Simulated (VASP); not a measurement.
Bi:

```
CELL_PARAMETERS angstrom
2.26750 1.30914 3.93800
-2.26750 1.30914 3.93800
0.00000 -2.61828 3.93800
ATOMIC_POSITIONS crystal
Bi 0.23400 0.23400 0.23400
Bi 0.76600 0.76600 0.76600
```

| Quantity | Value |
| --- | --- |
| Program | VASP 6.6.1 |
| Task | relaxation of volume and atoms at fixed shape |
| Functional | PBE |
| Potentials or basis | VASP PAW PBE potentials, release 64 (Bi_d) |
| Cutoff | 500 eV |
| k mesh | 7 × 7 × 7 |
| Occupations | methfessel-paxton, width 0.0342 eV |
| Spin | no spin polarisation |

At the start: pressure 2.0 GPa; volume 35.07 Å³/atom.

Where does the relaxation end?

Over 7 steps the energy falls by 9.4 meV/atom and the volume is 36.53 Å³/atom (+4.2 %); space group R-3m (No. 166, to 0.1 Å) before and after.

Step by step:
```tsv
step	energy change (eV)	largest force (eV/Å)	pressure (GPa)	volume (Å³)
1	0.0000	0.2054	2.05	70.14
2	-0.0123	0.1451	-1.04	74.79
3	-0.0188	0.0223	0.02	73.00
4	-0.0188	0.0271	-0.03	73.06
5	-0.0188	0.0137	0.03	73.00
6	-0.0188	0.0087	0.05	72.98
7	-0.0189	0.0046	0.02	73.06
```

Final structure:
```yaml
crystal:
  lattice:
    - [2.29860, 1.32710, 3.99201]
    - [-2.29860, 1.32710, 3.99201]
    - [0.00000, -2.65419, 3.99201]
  atoms:
    - { symbol: Bi, position: [0.23430, 0.23430, 0.23430] }
    - { symbol: Bi, position: [0.76570, 0.76570, 0.76570] }
```

Cost: the PBE cell relaxation behind this (2 atoms in its input) needed 3.3 min on one MPI rank of Intel Xeon 8481C. Command: `mpirun -np 1 vasp_std > vasp.out`. The host was shared with other jobs, which can slow a run.
